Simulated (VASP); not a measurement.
# Os (P6_3/mmc) in VASP: a series of runs

Os is run at these levels: r2SCAN; tasks: relaxation of shape and atoms at fixed volume, relaxation of cell and atoms.

Program: VASP 6.6.1. These are calculated values, not measurements. Logs are shortened: lines on timing, memory, paths and dates and some standing lists are left out, and cuts for length are marked.

## Step 1: The cell of the first run

It takes space group P6_3/mmc (No. 194, hexagonal). Conventional cell: a = 2.709 Å, b = 2.709 Å, c = 4.279 Å, α = 90.00°, β = 90.00°, γ = 120.00°. Os (site symmetry -6m2) has 12 Os at 2.65 to 2.71 Å within 3.5 Å.

## Step 2: Relaxation of shape and atoms at fixed volume, r2SCAN (13.59 Å³/atom)

POSCAR

```
Os
1.0
    2.7086672854      0.0000000000      0.0000000000
   -1.3543336427      2.3457746796      0.0000000000
    0.0000000000      0.0000000000      4.2787645129
Os
2
Direct
    0.3333333333      0.6666666667      0.2500000000
    0.6666666667      0.3333333333      0.7500000000
```

INCAR.step1

```
SYSTEM = Os
  PREC = Accurate
  ENCUT = 600
  ISMEAR = 0
  SIGMA = 0.1
  LREAL = .False.
  LASPH = .True.
  NELM = 60
  GGA = PE
  ALGO = Normal
  EDIFF = 1E-4
  LWAVE = .True.
  LCHARG = .False.
```

INCAR.step2

```
SYSTEM = Os
  PREC = Accurate
  ENCUT = 600
  EDIFF = 1E-7
  ISMEAR = 0
  SIGMA = 0.1
  LREAL = .False.
  LASPH = .True.
  NELM = 60
  ALGO = Normal
  ISIF = 4
  LWAVE = .False.
  LCHARG = .False.
  METAGGA = R2SCAN
  LMIXTAU = .True.
  IBRION = 2
  NSW = 50
  EDIFFG = -0.01
  ISTART = 1
```

KPOINTS

```
Automatic mesh
0
Gamma
  18 18 10
  0 0 0
```

Potentials or basis: VASP PAW PBE potentials, release 64 (Os).

Command:

```sh
> cat potpaw_PBE.64/Os/POTCAR > POTCAR
> cp INCAR.step1 INCAR
> mpirun -np 1 vasp_std > vasp.out
> cp INCAR.step2 INCAR
> mpirun -np 1 vasp_std > vasp.out
```

OUTCAR:

```text
SYSTEM = Os
   PREC = Accurate
   ENCUT = 600
   EDIFF = 1E-7
   ISMEAR = 0
   LREAL = .False.
   LASPH = .True.
   NELM = 60
   ISIF = 4
   METAGGA = R2SCAN
   IBRION = 2
   NSW = 50
   EDIFFG = -0.01
   ISTART = 1

 ion  position               nearest neighbor table
   1  0.333  0.667  0.250-   2 2.65   2 2.65   2 2.65   2 2.65   2 2.65   2 2.65
   2  0.667  0.333  0.750-   1 2.65   1 2.65   1 2.65   1 2.65   1 2.65   1 2.65

  LATTYP: Found a hexagonal cell.
 ALAT       =     2.7086672854
 C/A-ratio  =     1.5796567323

  Lattice vectors:

 A1 = (   2.7086672854,   0.0000000000,   0.0000000000)
 A2 = (  -1.3543336427,   2.3457746796,   0.0000000000)
 A3 = (   0.0000000000,   0.0000000000,   4.2787645129)

Analysis of symmetry for initial positions (statically):
=====================================================================
 Subroutine PRICEL returns:
 Original cell was already a primitive cell.

 Routine SETGRP: Setting up the symmetry group for a
 hexagonal supercell.

 Subroutine GETGRP returns: Found 24 space group operations
 (whereof 12 operations were pure point group operations)
 out of a pool of 24 trial point group operations.

The static configuration has the point symmetry D_3d.
 The point group associated with its full space group is D_6h.

Analysis of symmetry for dynamics (positions and initial velocities):
=====================================================================
 Subroutine PRICEL returns:
 Original cell was already a primitive cell.

 Routine SETGRP: Setting up the symmetry group for a
 hexagonal supercell.

 Subroutine GETGRP returns: Found 24 space group operations
 (whereof 12 operations were pure point group operations)
 out of a pool of 24 trial point group operations.

The dynamic configuration has the point symmetry D_3d.
 The point group associated with its full space group is D_6h.

 Subroutine INISYM returns: Found 24 space group operations
 (whereof 12 operations are pure point group operations),
 and found     1 'primitive' translations

----------------------------------------------------------------------------------------

                                     Primitive cell

  volume of cell :      27.1869

  direct lattice vectors                    reciprocal lattice vectors
     2.708667285  0.000000000  0.000000000     0.369185247  0.213149202  0.000000000
[... 106 lines left out ...]
     AMIX_MAG =   1.60;   BMIX_MAG =  1.00
  volume/ion in A,a.u.               =      13.59        91.73
  Fermi-wavevector in a.u.,A,eV,Ry     =   1.371918  2.592548 25.608315  1.882158
  Thomas-Fermi vector in A             =   2.497571
   LORBIT       =      0    0 simple, 1 ext, 2 COOP (PROOUT), +10 PAW based schemes
   METAGGA = R2SCAN    functional components
   LHFCALC =     F    Hartree Fock is set to
   AEXX    =    0.0000 exact exchange contribution
   IVDW    =     0    specifies the selected vdW correction
   LEPSILON=     F    determine dielectric tensor
   LRPA    =     F    only Hartree local field effects (RPA)
 conjugate gradient relaxation of ions
 non-spin polarized calculation
 Gauss-broadening in eV      SIGMA  =   0.10
  energy-cutoff  :      600.00
  volume of cell :       27.19
 maximum number of plane-waves:       935
 NGX is ok and might be reduce to    24

--------------------------------------- Ionic step        1  -------------------------------------------

 number of electron      16.0000000 magnetization

 Free energy of the ion-electron system (eV)
  ---------------------------------------------------
  ext. energy  EPLUGINS =         0.00000000
  ---------------------------------------------------
  free energy    TOTEN  =      -105.96450400 eV

  energy without entropy =     -105.95747265  energy(sigma->0) =     -105.96098832

------------------------ aborting loop because EDIFF is reached ----------------------------------------

  FORCE on cell =-STRESS in cart. coord.  units (eV):
  Direction    XX          YY          ZZ          XY          YZ          ZX
  --------------------------------------------------------------------------------------
  -------------------------------------------------------------------------------------
  Total        2.5843758      2.5843758      2.7648831     -0.0000000      0.0000000      0.0000000
  in kB      152.3021045    152.3021045    162.9397372     -0.0000000      0.0000000      0.0000000
  external PRESSURE =     155.8479820 kB  Pullay stress =       0.0000000 kB
[... 59 lines left out ...]
--------------------------------------- Ionic step        3  -------------------------------------------

 number of electron      16.0000000 magnetization

 Free energy of the ion-electron system (eV)
  ---------------------------------------------------
  ext. energy  EPLUGINS =         0.00000000
  ---------------------------------------------------
  free energy    TOTEN  =      -105.96460192 eV

  energy without entropy =     -105.95768217  energy(sigma->0) =     -105.96114205

 E-fermi :   9.7055     XC(G=0): -15.5820

 val. band max:        9.7000744970   @ k =   0.0000   0.0000   0.0000
 cond. band min:       9.7070581128   @ k =   0.4444   0.1111   0.4000
 fundamental gap:      0.0069836158
 Fermi energy:         9.7054796017

 k-point     1 :       0.0000    0.0000    0.0000
  band No.  band energies     occupation
      1      -1.9992      2.00000
      2       1.2757      2.00000
      3       6.3921      2.00000
      4       6.3921      2.00000
      5       6.6538      2.00000
      6       7.2980      2.00000
      7       7.2980      2.00000
      8       8.0142      2.00000
      9       8.0142      2.00000
     10       9.7001      1.06093
     11      11.5350      0.00000
     12      11.5350      0.00000
[... 331 lines left out ...]
 k-point    24 :       0.3889    0.1111    0.0000
  band No.  band energies     occupation
      1       2.3097      2.00000
      2       2.4718      2.00000
      3       2.7835      2.00000
      4       5.7782      2.00000
      5       5.9206      2.00000
      6       6.8340      2.00000
      7       7.6130      2.00000
      8      11.4308      0.00000
      9      11.9111      0.00000
     10      12.4070      0.00000
     11      13.9757      0.00000
     12      17.2757      0.00000

 [... further k-points ...]

------------------------ aborting loop because EDIFF is reached ----------------------------------------

  FORCE on cell =-STRESS in cart. coord.  units (eV):
  Direction    XX          YY          ZZ          XY          YZ          ZX
  --------------------------------------------------------------------------------------
  -------------------------------------------------------------------------------------
  Total        2.6382123      2.6382123      2.6388814     -0.0000000     -0.0000000      0.0000000
  in kB      155.4747901    155.4747901    155.5142223     -0.0000000     -0.0000000      0.0000000
  external PRESSURE =     155.4879342 kB  Pullay stress =       0.0000000 kB
[... 17 lines left out ...]
  FREE ENERGIE OF THE ION-ELECTRON SYSTEM (eV)
  ---------------------------------------------------
  free  energy   TOTEN  =      -105.9646019230 eV

  energy  without entropy=     -105.9576821731  energy(sigma->0) =     -105.96114205

 reached required accuracy - stopping structural energy minimisation
```

OSZICAR.step1:

```text
N       E                     dE             d eps       ncg     rms          rms(c)
DAV:   1     0.121586094768E+03    0.12159E+03   -0.83600E+03  5328   0.145E+03
DAV:   2    -0.148524250364E+02   -0.13644E+03   -0.12373E+03  5464   0.425E+02
DAV:   3    -0.235289461472E+02   -0.86765E+01   -0.78516E+01  6700   0.863E+01
DAV:   4    -0.237665776754E+02   -0.23763E+00   -0.23555E+00  5516   0.153E+01
DAV:   5    -0.237692265695E+02   -0.26489E-02   -0.26467E-02  6256   0.134E+00    0.248E+01
DAV:   6    -0.227458447713E+02    0.10234E+01   -0.10104E+00  5760   0.944E+00    0.118E+01
DAV:   7    -0.224170321422E+02    0.32881E+00   -0.80085E-01  6048   0.827E+00    0.502E-01
DAV:   8    -0.224111772629E+02    0.58549E-02   -0.79680E-03  5464   0.762E-01    0.297E-01
DAV:   9    -0.224092968755E+02    0.18804E-02   -0.14793E-03  5712   0.472E-01    0.549E-02
DAV:  10    -0.224093344053E+02   -0.37530E-04   -0.52105E-05  2860   0.777E-02
   1 F= -.22409334E+02 E0= -.22405692E+02  d E =-.728502E-02
```

Wall time 14 min (1 thread of Intel Xeon 8259CL, shared host); peak memory 0.23 GiB.

What came out:

```
Free energy               : -105.9646 eV
Energy gained by relaxing : 0.0 meV/atom
Ionic steps               : 3
Pressure after relaxing   : 15.5 GPa
Band gap on the k mesh    : zero (bands 8 and 9 overlap by 4.29 eV)
```

Final structure:
```yaml
crystal:
  lattice:
    - [2.70720, 0.00000, 0.00000]
    - [-1.35360, 2.34450, 0.00000]
    - [0.00000, 0.00000, 4.28341]
  atoms:
    - { symbol: Os, position: [0.33333, 0.66667, 0.25000] }
    - { symbol: Os, position: [0.66667, 0.33333, 0.75000] }
```

Caveat: the PAW data sets were made with another functional, which shifts forces and pressure a little; spin-orbit coupling is left out, which moves the levels of the heavy elements.

## Step 3: Relaxation of cell and atoms, r2SCAN

This run uses another cell than the first one, of 13.98 Å³/atom.

POSCAR

```
Os
1.0
    2.7341000000      0.0000000000      0.0000000000
   -1.3670500000      2.3678000565      0.0000000000
    0.0000000000      0.0000000000      4.3197000000
Os
2
Direct
    0.3333333333      0.6666666667      0.2500000000
    0.6666666667      0.3333333333      0.7500000000
```

INCAR.step1

```
PREC     = Accurate       # precision mode
ENCUT    = 600            # plane-wave cutoff, eV
ISMEAR   = 0              # smearing method
SIGMA    = 0.1            # smearing width, eV
LREAL    = False          # projectors in reciprocal space
LASPH    = True           # aspherical terms in the spheres
NELM     = 100            # most SCF steps
GGA      = PE             # functional
ALGO     = Normal         # electronic algorithm
EDIFF    = 1E-4           # SCF threshold, eV
LWAVE    = True           # write WAVECAR
LCHARG   = False          # write CHGCAR
```

INCAR.step2

```
PREC     = Accurate       # precision mode
ENCUT    = 600            # plane-wave cutoff, eV
EDIFF    = 1E-7           # SCF threshold, eV
ISMEAR   = 0              # smearing method
SIGMA    = 0.1            # smearing width, eV
LREAL    = False          # projectors in reciprocal space
LASPH    = True           # aspherical terms in the spheres
NELM     = 100            # most SCF steps
ALGO     = Normal         # electronic algorithm
ISIF     = 3              # what is computed and relaxed
LWAVE    = False          # write WAVECAR
LCHARG   = False          # write CHGCAR
METAGGA  = R2SCAN         # meta-GGA
LMIXTAU  = True         
IBRION   = 2              # ionic algorithm
NSW      = 100            # ionic steps
EDIFFG   = -0.005         # ionic threshold
ISTART   = 1
```

KPOINTS

```
Automatic mesh
0
Gamma
  18 18 10
```

Potentials or basis: VASP PAW PBE potentials, release 64 (Os).

Command:

```sh
> cat potpaw_PBE.64/Os/POTCAR > POTCAR
> cp INCAR.step1 INCAR
> mpirun -np 1 vasp_std > vasp.out
> cp INCAR.step2 INCAR
> mpirun -np 1 vasp_std > vasp.out
```

It took 31 min on 1 thread of Oxide Virtual Turin-like, shared host; peak memory 0.2 GiB.

The run converged. Its results:

* Free energy: -106.0074 eV
* Relaxed volume: 14.05 Å³/atom
* Relaxed cell: a = 2.739 Å, b = 2.739 Å, c = 4.326 Å, α = 90.00°, β = 90.00°, γ = 120.00°
* Space group after relaxing (to 0.1 Å): P6_3/mmc (No. 194)
* Energy gained by relaxing: 0.4 meV/atom
* Ionic steps: 6
* Pressure after relaxing: 0.0 GPa
* Band gap on the k mesh: zero (bands 8 and 9 overlap by 4.05 eV)

The path:
```
step  energy change (eV)  largest force (eV/Å)  pressure (GPa)  volume (Å³)
   1              0.0000                0.0000            2.11        27.96
   2              0.0170                0.0000           -9.00        28.72
   3             -0.0009                0.0000            0.01        28.10
   4             -0.0008                0.0000           -0.03        28.10
   5             -0.0008                0.0000            0.14        28.09
   6             -0.0009                0.0000            0.04        28.10
```

Final structure:
```xyz
2
Lattice="2.7386 0.0000 0.0000 -1.3693 2.3717 0.0000 0.0000 0.0000 4.3257" Properties=species:S:1:pos:R:3 pbc="T T T"
Os    0.0000    1.5811    1.0814
Os    1.3693    0.7906    3.2443
```

Levels at points of the mesh, in eV from the Fermi level:
```csv
k point,band 4,band 5,band 6,band 7,band 8,band 9,band 10,band 11,band 12
"(0.00, 0.00, 0.00)",-3.16,-2.89,-2.29,-2.29,-1.63,-1.63,0.01,1.74,1.74
"(0.50, 0.00, 0.00)",-3.69,-3.04,-2.70,-1.95,2.09,2.67,2.78,4.56,5.94
"(0.00, 0.00, 0.50)",-3.70,-3.36,-3.36,-3.36,-3.36,0.91,0.91,0.91,0.91
"(0.50, 0.00, 0.50)",-5.54,-1.26,-1.26,-0.18,-0.18,2.44,2.44,3.41,3.41
```

Caveat: the PAW data sets were made with another functional, which shifts forces and pressure a little; spin-orbit coupling is left out, which moves the levels of the heavy elements. Zero-point motion and thermal expansion aren't in these numbers.
